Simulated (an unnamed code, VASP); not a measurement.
## Bi2Te3: VASP beside the unnamed code

```xyz
5
Lattice="2.2248 1.2845 10.6495 -2.2248 1.2845 10.6495 0.0000 -2.5690 10.6495" Properties=species:S:1:pos:R:3 pbc="T T T"
Bi    0.0000    0.0000   12.7031
Bi    0.0000    0.0000   19.2453
Te    0.0000    0.0000    0.1200
Te    0.0000    0.0000    6.8763
Te    0.0000    0.0000   25.0721
```

Alike in both runs: task single point; functional PBE; k mesh 8 × 8 × 8; occupations gaussian, width 0.05 eV; no spin polarisation.

|  | VASP | unnamed code |
| --- | --- | --- |
| version | VASP 6.6.1 | unnamed code |
| potentials or method | VASP PAW PBE potentials, release 64 (Bi_d, Te) | scalar-relativistic, plane waves, PAW |
| plane-wave cutoff (eV) | 520 | 420 |
| valence electrons in the cell | 48 | 78 |

VASP gave:

- gap on the k mesh at the Fermi level (eV): 0.51
- least direct gap on the mesh (eV): 0.51
- pressure (GPa): 0.1
- rms of the force components (eV/Å): 0.150

Problem. Which values does the unnamed code return?

Solution. gap on the k mesh at the Fermi level (eV): 0.52; least direct gap on the mesh (eV): 0.52; pressure (GPa): 0.1; rms of the force components (eV/Å): 0.150.

Atom by atom the forces differ by 0.004 eV/Å (rms over components). With one functional, cell and mesh, what is left measures potentials, basis and numerics. VASP's potentials hold 48 valence electrons a cell and the unnamed code's 78, so a difference there can come from the potentials and not from the codes.

Spin-orbit coupling is off throughout.

Time and hardware:

|  | VASP | unnamed code |
| --- | --- | --- |
| wall time | not given | 18 s |
| run on | 1 core | 4 threads |
| processor | Intel Xeon 6975P-C (Granite Rapids) | Arm Neoverse V2 |
| launch command | `mpirun -np 1 vasp_std > vasp.out` | `dft run input.yaml --threads 4 --pin off --max-ram 7168MiB --backend cpu --events-out ev --progress --plain --runs-dir out` |

Each time is that of a single run on a shared host, so it is rough. A run may also have computed things that aren't shown. The unnamed code was a development build.
